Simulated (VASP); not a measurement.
# Ta (P6_3/mmc) in VASP: settings compared

Ta is run at these levels: PBE, PBEsol; tasks: single point.

All numbers are computed with VASP 6.6.1; they aren't measurements. Logs are shortened: lines on timing, memory, paths and dates and some standing lists are left out, and cuts for length are marked.

**1. The cell of the first run**

Symmetry: P6_3/mmc, No. 194, hexagonal system. Conventional cell: a = 2.942 Å, b = 2.942 Å, c = 4.805 Å, α = 90.00°, β = 90.00°, γ = 120.00°. Within 3.9 Å of Ta (site symmetry -6m2) lie 12 Ta at 2.94 Å.

This isn't the form of Ta at room conditions, which is bcc.

**2. Single point, PBE**

Contents of INCAR:

```
SYSTEM = Ta
PREC = Accurate
ENCUT = 500
EDIFF = 1E-6
ISMEAR = 0
SIGMA = 0.1
LREAL = .FALSE.
LASPH = .TRUE.
NELM = 120
ALGO = Normal
ISIF = 2
LWAVE = .FALSE.
LCHARG = .FALSE.
GGA = PE
NBANDS = 18
GGA_COMPAT = .FALSE.
```

Contents of KPOINTS:

```
Automatic mesh
0
G
  6 6 4
  0 0 0
```

Contents of POSCAR:

```
Ta
1.0
    2.9422460000      0.0000000000      0.0000000000
   -1.4711230000      2.5480600000      0.0000000000
    0.0000000000      0.0000000000      4.8046680000
Ta
2
Direct
    0.0000000000      0.0000000000      0.0000000000
    0.3333333300      0.6666666700      0.5000000000
```

Potentials or basis: VASP PAW PBE potentials, release 64 (Ta_pv).

The run is started by

```bash
cat potpaw_PBE.64/Ta_pv/POTCAR > POTCAR
mpirun -np 1 vasp_std > vasp.out
```

OUTCAR:

```text
SYSTEM = Ta
   PREC = Accurate
   ENCUT = 500
   EDIFF = 1E-6
   ISMEAR = 0
   LREAL = .FALSE.
   LASPH = .TRUE.
   NELM = 120
   ISIF = 2
   GGA = PE

 ion  position               nearest neighbor table
   1  0.000  0.000  0.000-   2 2.94   2 2.94   2 2.94   2 2.94   2 2.94   2 2.94
   2  0.333  0.667  0.500-   1 2.94   1 2.94   1 2.94   1 2.94   1 2.94   1 2.94

  LATTYP: Found a hexagonal cell.
 ALAT       =     2.9422460000
 C/A-ratio  =     1.6329932983

  Lattice vectors:

 A1 = (   2.9422460000,   0.0000000000,   0.0000000000)
 A2 = (  -1.4711230000,   2.5480600000,   0.0000000000)
 A3 = (   0.0000000000,   0.0000000000,   4.8046680000)

Analysis of symmetry for initial positions (statically):
=====================================================================
 Subroutine PRICEL returns:
 Original cell was already a primitive cell.

 Routine SETGRP: Setting up the symmetry group for a
 hexagonal supercell.

 Subroutine GETGRP returns: Found 24 space group operations
 (whereof 12 operations were pure point group operations)
 out of a pool of 24 trial point group operations.

The static configuration has the point symmetry D_3h.
 The point group associated with its full space group is D_6h.

Analysis of symmetry for dynamics (positions and initial velocities):
=====================================================================
 Subroutine PRICEL returns:
 Original cell was already a primitive cell.

 Routine SETGRP: Setting up the symmetry group for a
 hexagonal supercell.

 Subroutine GETGRP returns: Found 24 space group operations
 (whereof 12 operations were pure point group operations)
 out of a pool of 24 trial point group operations.

The dynamic configuration has the point symmetry D_3h.
 The point group associated with its full space group is D_6h.

 Subroutine INISYM returns: Found 24 space group operations
 (whereof 12 operations are pure point group operations),
 and found     1 'primitive' translations

----------------------------------------------------------------------------------------

                                     Primitive cell

  volume of cell :      36.0207

  direct lattice vectors                    reciprocal lattice vectors
     2.942246000  0.000000000  0.000000000     0.339876407  0.196227718  0.000000000
    -1.471123000  2.548060000  0.000000000     0.000000000  0.392455437  0.000000000
     0.000000000  0.000000000  4.804668000     0.000000000  0.000000000  0.208130926

  length of vectors
     2.942246000  2.942246190  4.804668000     0.392455462  0.392455437  0.208130926

  position of ions in fractional coordinates (direct lattice)
     0.000000000  0.000000000  0.000000000
     0.333333330  0.666666670  0.500000000

  ion indices of the primitive-cell ions
   primitive index   ion index
                 1           1
                 2           2

----------------------------------------------------------------------------------------

 KPOINTS: Automatic mesh

Automatic generation of k-mesh.
 Grid dimensions read from file:
 generate k-points for:    6    6    4

 Generating k-lattice:

  Cartesian coordinates                     Fractional coordinates (reciprocal lattice)
     0.056646068  0.032704620  0.000000000     0.166666667  0.000000000  0.000000000
     0.000000000  0.065409239  0.000000000     0.000000000  0.166666667  0.000000000
     0.000000000  0.000000000  0.052032732     0.000000000  0.000000000  0.250000000

  Length of vectors
     0.065409244  0.065409239  0.052032732

  Shift w.r.t. Gamma in fractional coordinates (k-lattice)
     0.000000000  0.000000000  0.000000000

 Subroutine IBZKPT returns following result:
 ===========================================

 Found     21 irreducible k-points:

 Following reciprocal coordinates:
            Coordinates               Weight
  0.000000  0.000000  0.000000      1.000000
  0.166667  0.000000  0.000000      6.000000
  0.333333  0.000000  0.000000      6.000000
  0.500000  0.000000  0.000000      3.000000
  0.166667  0.166667  0.000000      6.000000
  0.333333  0.166667  0.000000     12.000000
[... 13 lines left out ...]
  0.333333  0.166667  0.500000     12.000000
  0.333333  0.333333  0.500000      2.000000
   k-points           NKPTS =     21   k-points in BZ     NKDIM =     21   number of bands    NBANDS=     18
   number of dos      NEDOS =    301   number of ions     NIONS =      2
   total plane-waves  NPLWV =  20736
   dimension x,y,z NGX =    24 NGY =   24 NGZ =   36
   dimension x,y,z NGXF=    48 NGYF=   48 NGZF=   72
   ions per type =               2
   NGX,Y,Z   is equivalent  to a cutoff of  13.56, 13.56, 12.46 a.u.
   NGXF,Y,Z  is equivalent  to a cutoff of  27.12, 27.12, 24.91 a.u.
 SYSTEM =  Ta
   PREC   = accura    normal or accurate (medium, high low for compatibility)
   ISTART =      0    job   : 0-new  1-cont  2-samecut
   ICHARG =      2    charge: 1-file 2-atom 10-const
   ISPIN  =      1    spin polarized calculation?
   LNONCOLLINEAR =      F non collinear calculations
   LSORBIT =      F    spin-orbit coupling
   LASPH  =      T    aspherical Exc in radial PAW
   ENCUT  =  500.0 eV  36.75 Ry    6.06 a.u.   5.36  5.36  8.76*2*pi/ulx,y,z
   NELM   =    120;   NELMIN=  2; NELMDL= -5     # of ELM steps
   EDIFF  = 0.1E-05   stopping-criterion for ELM
   LREAL  =      F    real-space projection
[... 7 lines left out ...]
   TEBEG  =    0.0;   TEEND  =   0.0 temperature during run
   PSTRESS=    0.0 pullay stress
   NELECT =      22.0000    total number of electrons
   NUPDOWN=      -1.0000    fix difference up-down
   EMIN   =  10.00;   EMAX   =-10.00  energy-range for DOS
   EFERMI =   0.00;   METHOD = LEGACY
   ISMEAR =     0;   SIGMA  =   0.10  broadening in eV -4-tet -1-fermi 0-gaus
   EFERMI_NEDOS =   21; number of points for ismear=-14 and -15
   IALGO  =     38    algorithm
   IMIX   =      4    mixing-type and parameters
     AMIX     =   0.40;   BMIX     =  1.00
     AMIX_MAG =   1.60;   BMIX_MAG =  1.00
  volume/ion in A,a.u.               =      18.01       121.54
  Fermi-wavevector in a.u.,A,eV,Ry     =   1.388988  2.624806 26.249539  1.929287
  Thomas-Fermi vector in A             =   2.513061
   LORBIT       =      0    0 simple, 1 ext, 2 COOP (PROOUT), +10 PAW based schemes
   GGA     = PE    functional components
   LHFCALC =     F    Hartree Fock is set to
   AEXX    =    0.0000 exact exchange contribution
   IVDW    =     0    specifies the selected vdW correction
   LEPSILON=     F    determine dielectric tensor
   LRPA    =     F    only Hartree local field effects (RPA)
 non-spin polarized calculation
 Gauss-broadening in eV      SIGMA  =   0.10
  energy-cutoff  :      500.00
  volume of cell :       36.02
 maximum number of plane-waves:       941
 NGX is ok and might be reduce to    24

 number of electron      22.0000002 magnetization

 Free energy of the ion-electron system (eV)
  ---------------------------------------------------
  ext. energy  EPLUGINS =         0.00000000
  ---------------------------------------------------
  free energy    TOTEN  =       -22.91863876 eV

  energy without entropy =      -22.90938635  energy(sigma->0) =      -22.91401255

 E-fermi :   6.0113     XC(G=0): -12.6133

 val. band max:        5.8967247360   @ k =   0.1667   0.0000   0.5000
 cond. band min:       6.0282349293   @ k =   0.1667   0.1667   0.0000
 fundamental gap:      0.1315101932
 Fermi energy:         6.0113331106

 k-point     1 :       0.0000    0.0000    0.0000
  band No.  band energies     occupation
      1     -28.6815      2.00000
      2     -27.7221      2.00000
      3     -27.7221      2.00000
      4     -27.5677      2.00000
      5     -27.5677      2.00000
      6     -27.5101      2.00000
[... 10 lines left out ...]
     17      11.1786      0.00000
     18      11.1786      0.00000

 k-point     2 :       0.1667    0.0000    0.0000
  band No.  band energies     occupation
      1     -28.5827      2.00000
      2     -27.9539      2.00000
      3     -27.8051      2.00000
      4     -27.7930      2.00000
      5     -27.6036      2.00000
      6     -27.5492      2.00000
[... 10 lines left out ...]
     17      11.6661      0.00000
     18      13.3891      0.00000

 k-point     3 :       0.3333    0.0000    0.0000
  band No.  band energies     occupation
      1     -28.4098      2.00000
      2     -28.3423      2.00000
      3     -28.2415      2.00000
      4     -27.9248      2.00000
      5     -27.6819      2.00000
      6     -27.6690      2.00000
[... 10 lines left out ...]
     17      12.1222      0.00000
     18      15.0222      0.00000

 k-point     4 :       0.5000    0.0000    0.0000
  band No.  band energies     occupation
      1     -28.6320      2.00000
      2     -28.4450      2.00000
      3     -28.1639      2.00000
      4     -27.9876      2.00000
      5     -27.7865      2.00000
      6     -27.7227      2.00000
[... 312 lines left out ...]
      4     -27.8921      2.00000
      5     -27.7671      2.00000
      6     -27.7671      2.00000
[... 10 lines left out ...]
     17      11.3559      0.00000
     18      11.3559      0.00000

 k-point    20 :       0.3333    0.1667    0.5000
  band No.  band energies     occupation
      1     -28.5711      2.00000
      2     -28.5711      2.00000
      3     -28.0364      2.00000
      4     -28.0364      2.00000
      5     -27.7625      2.00000
      6     -27.7625      2.00000
[... 10 lines left out ...]
     17      13.2636      0.00000
     18      13.2636      0.00000

 k-point    21 :       0.3333    0.3333    0.5000
  band No.  band energies     occupation
      1     -28.4823      2.00000
      2     -28.4823      2.00000
      3     -28.2721      2.00000
      4     -28.2721      2.00000
      5     -27.7389      2.00000
      6     -27.7389      2.00000
[... 10 lines left out ...]
     17      15.6805      0.00000
     18      15.6805      0.00000

------------------------ aborting loop because EDIFF is reached ----------------------------------------

  FORCE on cell =-STRESS in cart. coord.  units (eV):
  Direction    XX          YY          ZZ          XY          YZ          ZX
  --------------------------------------------------------------------------------------
  -------------------------------------------------------------------------------------
  Total        0.8757950      0.8757952      3.5439430      0.0000000     -0.0000000      0.0000000
  in kB       38.9548051     38.9548118    157.6323324      0.0000000     -0.0000000      0.0000000
  external PRESSURE =      78.5139831 kB  Pullay stress =       0.0000000 kB

 VOLUME and BASIS-vectors are now :
 -----------------------------------------------------------------------------
  energy-cutoff  :      500.00
  volume of cell :       36.02
      direct lattice vectors                 reciprocal lattice vectors
     2.942246000  0.000000000  0.000000000     0.339876407  0.196227718  0.000000000
    -1.471123000  2.548060000  0.000000000     0.000000000  0.392455437  0.000000000
     0.000000000  0.000000000  4.804668000     0.000000000  0.000000000  0.208130926

 POSITION                                       TOTAL-FORCE (eV/Angst)
 -----------------------------------------------------------------------------------
      0.00000      0.00000      0.00000         0.000000      0.000000      0.000000
     -0.00000      1.69871      2.40233        -0.000000     -0.000000      0.000000
 -----------------------------------------------------------------------------------
    total drift:                                0.000004     -0.000002     -0.000000

  FREE ENERGIE OF THE ION-ELECTRON SYSTEM (eV)
  ---------------------------------------------------
  free  energy   TOTEN  =       -22.9186387616 eV

  energy  without entropy=      -22.9093863455  energy(sigma->0) =      -22.91401255
```

Wall time 12 s (1 thread of Oxide Virtual Turin-like, shared host); peak memory 0.12 GiB.

Results:

* Free energy: -22.9186 eV
* Pressure: 7.9 GPa
* Band gap on the k mesh: zero (bands 11 and 12 overlap by 2.15 eV)

Stress tensor (GPa, compression positive):
```
 3.90  0.00  0.00
 0.00  3.90  0.00
 0.00  0.00 15.76
```

Levels at points of the mesh, in eV from the Fermi level:
```tsv
k point	band 8	band 9	band 10	band 11	band 12	band 13	band 14	band 15
(0.00, 0.00, 0.00)	-4.94	0.26	0.32	0.32	0.70	1.15	1.15	2.24
(0.50, 0.00, 0.00)	-4.08	-3.46	-0.84	0.10	0.12	0.95	5.92	6.22
(0.00, 0.00, 0.50)	-6.28	-0.80	-0.80	0.26	0.26	0.26	0.26	4.45
(0.50, 0.00, 0.50)	-4.58	-2.21	-2.21	1.43	1.43	2.23	2.23	6.11
```

Caveat: the k points lie up to 0.41 Å⁻¹ apart, too coarse for converged energies and pressures of a metal; spin-orbit coupling is left out, which moves the levels of the heavy elements.

(Part 1 of 2 ends here.)

The gap in the log of VASP goes by the Fermi energy; the results here count the filled bands.